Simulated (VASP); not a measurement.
Wanted: the native input for a VASP 6.6.1 run.

```
Task                      : relaxation of the atoms
Functional                : PBEsol
Potentials or basis       : VASP PAW PBE potentials, release 64 (Co, Al, H)
Cutoff                    : 520 eV
k mesh                    : 10 × 10 × 1
Occupations               : gaussian, width 0.1 eV
Spin                      : no spin polarisation
Dipole correction         : yes
Atoms held fixed (from 0) : [0, 1, 4]
Further INCAR settings    : ALGO = Fast; EDIFF = 1e-06; IBRION = 2; EDIFFG = -0.03; NSW = 90
```

The structure of Al3Co4H lies in POSCAR:

```
Al3Co4H
1.0
    2.8225855360      0.0000000000      0.0000000000
    0.0000000000      2.8225855360      0.0000000000
    0.0000000000      0.0000000000     27.4677566081
Co Al H
4 3 1
Selective dynamics
Direct
    0.5000000000      0.5000000000      0.3094537396  F F F
    0.5000000000      0.5000000000      0.4122136983  F F F
    0.5000000000      0.5000000000      0.5138768468  T T T
    0.5000000000      0.5000000000      0.6131193385  T T T
    0.0000000000      0.0000000000      0.3608337189  F F F
    0.0000000000      0.0000000000      0.4634654976  T T T
    0.0000000000      0.0000000000      0.5671757012  T T T
    0.0000000000      0.0000000000      0.6225849823  T T T
```

These files were run (other wordings do the same):

INCAR

```
SYSTEM = Al3Co4H
PREC     = Accurate       ! precision mode
ENCUT    = 520            ! plane-wave cutoff, eV
EDIFF    = 1E-6           ! SCF threshold, eV
ISMEAR   = 0              ! smearing method
SIGMA    = 0.1            ! smearing width, eV
LREAL    = .FALSE.        ! projectors in reciprocal space
LASPH    = .TRUE.         ! aspherical terms in the spheres
NELM     = 80             ! most SCF steps
ALGO     = Fast           ! electronic algorithm
ISIF     = 2              ! what is computed and relaxed
LWAVE    = .FALSE.        ! write WAVECAR
LCHARG   = .FALSE.        ! write CHGCAR
LDIPOL   = .TRUE.       
IDIPOL   = 3            
DIPOL    = 0.5 0.5 0.483
GGA      = PS             ! functional
IBRION   = 2              ! ionic algorithm
NSW      = 90             ! ionic steps
EDIFFG   = -0.03          ! ionic threshold
```

KPOINTS

```
regular mesh
0
G
  10 10 1
  0 0 0
```

Potentials or basis: VASP PAW PBE potentials, release 64 (Co, Al, H).

Run with:

```bash
$ cat potpaw_PBE.64/Co/POTCAR potpaw_PBE.64/Al/POTCAR potpaw_PBE.64/H/POTCAR > POTCAR
$ mpirun -np 1 vasp_std > vasp.out
```

Results of the run:

```json
{
 "Energy gained by relaxing": "62.9 meV/atom",
 "Ionic steps": "15",
 "Band gap on the k mesh": "zero (bands 23 and 24 overlap by 0.85 eV)"
}
```

Caveat: the run has no spin polarisation.

Wall time 59 min on 1 thread of Oxide Virtual Turin-like Processor (shared host), peak memory 0.41 GiB.
